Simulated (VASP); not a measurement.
Input of a VASP 6.6.1 run:

File INCAR:

```
SYSTEM = CoC
PREC = Accurate
ENCUT = 600
EDIFF = 1E-6
ISMEAR = -1
SIGMA = 0.05
LREAL = .FALSE.
LASPH = .TRUE.
NELM = 200
ALGO = Normal
ISIF = 2
LWAVE = .FALSE.
LCHARG = .TRUE.
ISPIN = 2
MAGMOM = 3 3 0 0
LORBIT = 11
LMAXMIX = 4
LDAU = .TRUE.
LDAUTYPE = 2
LDAUL = 2 -1
LDAUU = 4 0
LDAUJ = 0 0
LDAUPRINT = 1
GGA = PE
LELF = .TRUE.
LVHAR = .TRUE.
NBANDS = 25
GGA_COMPAT = .FALSE.
```

KPOINTS

```
Automatic mesh
0
G
  4 4 2
  0 0 0
```

The input POSCAR:

```
CoC
1.0
    2.5690000000      0.0000000000      0.0000000000
    0.0000000000      2.5690000000      0.0000000000
    0.0000000000      0.0000000000      5.1380000000
Co C
2 2
Direct
    0.0000000000      0.0000000000      0.0000000000
    0.0000000000      0.0000000000      0.5000000000
    0.5000000000      0.5000000000      0.2500000000
    0.5000000000      0.5000000000      0.7500000000
```

Potentials or basis: VASP PAW PBE potentials, release 64 (Co, C).

Command:

```console
$ cat potpaw_PBE.64/Co/POTCAR potpaw_PBE.64/C/POTCAR > POTCAR
$ mpirun -np 1 vasp_std > vasp.out
```

Question: What does it give for the pressure?

Answer: -22.8 GPa.

Question: Predict the net moment.

Answer: 3.08 μB per cell.

Eigenvalues of the final occupation matrices:
| site | spin | trace | eigenvalues |
| --- | --- | --- | --- |
| site 1 d | 1 | 4.49 | 0.86 0.86 0.86 0.95 0.95 |
| site 1 d | 2 | 2.97 | 0.56 0.56 0.62 0.62 0.62 |
| site 2 d | 1 | 4.49 | 0.86 0.86 0.86 0.95 0.95 |
| site 2 d | 2 | 2.97 | 0.56 0.56 0.62 0.62 0.62 |

Caveat: the k points lie up to 0.61 Å⁻¹ apart; the U is typed as a test and isn't derived for this compound. The state reached can hang on the start; a lower one may exist.

Cost: the PBE+U single point behind this (4 atoms in its input) took 32 s (wall time) on one MPI rank of Intel Xeon 8481C. The host was shared, so the time is rough.
